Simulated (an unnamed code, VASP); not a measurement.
# One calculation of WS2, two programs

File INCAR:

```
SYSTEM = WS2
  PREC = Accurate
  ENCUT = 400
  EDIFF = 1E-6
  ISMEAR = 0
  SIGMA = 0.04
  LREAL = .FALSE.
  LASPH = .TRUE.
  NELM = 120
  ALGO = Normal
  ISIF = 2
  LWAVE = .FALSE.
  LCHARG = .FALSE.
  LDIPOL = .TRUE.
  IDIPOL = 3
  DIPOL = 0.5 0.5 0.376
  GGA = PS
  IVDW = 13
  NBANDS = 20
  GGA_COMPAT = .FALSE.
  NELMDL = -8
```

File KPOINTS:

```
regular mesh
0
G
  12 12 1
  0 0 0
```

Contents of POSCAR:

```
WS2
1.0
    3.1580831218      0.0000000000      0.0000000000
   -1.5790415609      2.7349802107      0.0000000000
    0.0000000000      0.0000000000     24.5400000000
S W
2 1
Direct
    0.6666666667      0.3333333333      0.3128099653
    0.6666666667      0.3333333333      0.4398893715
    0.3333333333      0.6666666667      0.3764152466
```

Input for the unnamed code:

```yaml
crystal:
  lattice:
    - [3.1580831218, 0.0, 0.0]
    - [-1.5790415609, 2.7349802107, 0.0]
    - [0.0, 0.0, 24.54]
  atoms:
    - { symbol: S, position: [0.6666666667, 0.3333333333, 0.3128099653] }
    - { symbol: W, position: [0.3333333333, 0.6666666667, 0.3764152466] }
    - { symbol: S, position: [0.6666666667, 0.3333333333, 0.4398893715] }
basis:
  ecutwfc: 420
kpoints:
  mp_grid: { grid: [12, 12, 1] }
hamiltonian:
  xc: pbesol
  dispersion: d4
  pseudopotentials: { kind: paw, paw: { folder: soft_1 } }
scf:
  occupations: { method: gaussian, width: 0.04 }
  n_extra_bands: 7
  max_iter: 160
output:
  forces: true
  eigenvalues: true
efield:
  axis: 3
  dipole_correction: true
```

Alike in both runs: task single point; functional PBEsol; dispersion D4; k mesh 12 × 12 × 1; occupations gaussian, width 0.04 eV; no spin polarisation.

```csv
,VASP,unnamed code
version,VASP 6.6.1,unnamed code
potentials or method,"VASP PAW PBE potentials, release 64 (S, W_sv)","scalar-relativistic, plane waves, PAW"
plane-wave cutoff (eV),400,420
valence electrons in the cell,26,26
```

```csv
,VASP,unnamed code,unnamed code less VASP
gap on the k mesh at the Fermi level (eV),1.88,1.87,-0.003
least direct gap on the mesh (eV),1.88,1.87,-0.003
rms of the force components (eV/Å),0.029,0.025,-0.0047
```

VASP's potentials were made for PBE, not for PBEsol, and the unnamed code warns of the same on its side.

Neither program's run includes spin-orbit coupling.

How long it took:

|  | unnamed code | VASP |
| --- | --- | --- |
| wall time | 2.8 s | not given |
| run on | 2 threads | 1 core |
| processor | Intel Xeon 6975P-C (Granite Rapids) | Intel Xeon Platinum 8259CL (Skylake/Cascade Lake) |
| launch command | `dft run input.yaml --threads 2 --pin off --max-ram 5120MiB --backend cpu --events-out ev --progress --plain --runs-dir out` | `mpirun -np 1 vasp_std > vasp.out` |

Each run was timed once on a shared host, so it is rough. A time includes anything else that the run computed. The unnamed code was a development build. These times show the scale of the cost.
